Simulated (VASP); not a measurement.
Set up this calculation in VASP 6.6.1, as the native input.

```yaml
Task: electric field gradients
Functional: PBE
Potentials_or_basis: VASP PAW PBE potentials, release 64 (Be)
Cutoff: 520 eV
k_mesh: 16 × 16 × 9
Occupations: fermi-dirac, width 0.05 eV
Spin: no spin polarisation
Dipole_correction: no
Further_INCAR_settings: ALGO = Normal; EDIFF = 1e-08; NBANDS = 9
```

The structure of Be lies in POSCAR:

```
Be
1.0
    2.2853000000      0.0000000000      0.0000000000
   -1.1426500000      1.9791278553      0.0000000000
    0.0000000000      0.0000000000      3.5842000000
Be
2
Direct
    0.3333333333      0.6666666667      0.2500000000
    0.6666666667      0.3333333333      0.7500000000
```

The input as run:

INCAR

```
ALGO = Normal
EDIFF = 1E-8
ENCUT = 520
GGA = PE
GGA_COMPAT = False
ISIF = 2
ISMEAR = -1
LASPH = True
LCHARG = False
LEFG = True
LREAL = False
LWAVE = False
NBANDS = 9
NELM = 120
PREC = Accurate
SIGMA = 0.05
```

KPOINTS

```
k-points
0
Gamma
  16 16 9
```

Potentials or basis: VASP PAW PBE potentials, release 64 (Be).

Command:

```bash
$ cat potpaw_PBE.64/Be/POTCAR > POTCAR
$ mpirun -np 1 vasp_std > vasp.out
```

Results of the run:

- Pressure: -2.7 GPa
- Band gap on the k mesh: zero (bands 2 and 3 overlap by 1.60 eV)
- Largest electric field gradient by atom: Be -0.6 V/Å²

Caveat: without QUAD_EFG the Cq values of the log hold for a quadrupole moment of 1 mb, not for the nuclei.

Run time: 19 s on 1 thread of Intel(R) Xeon(R) Processor (Emerald Rapids), on a shared host, peak memory 0.13 GiB.
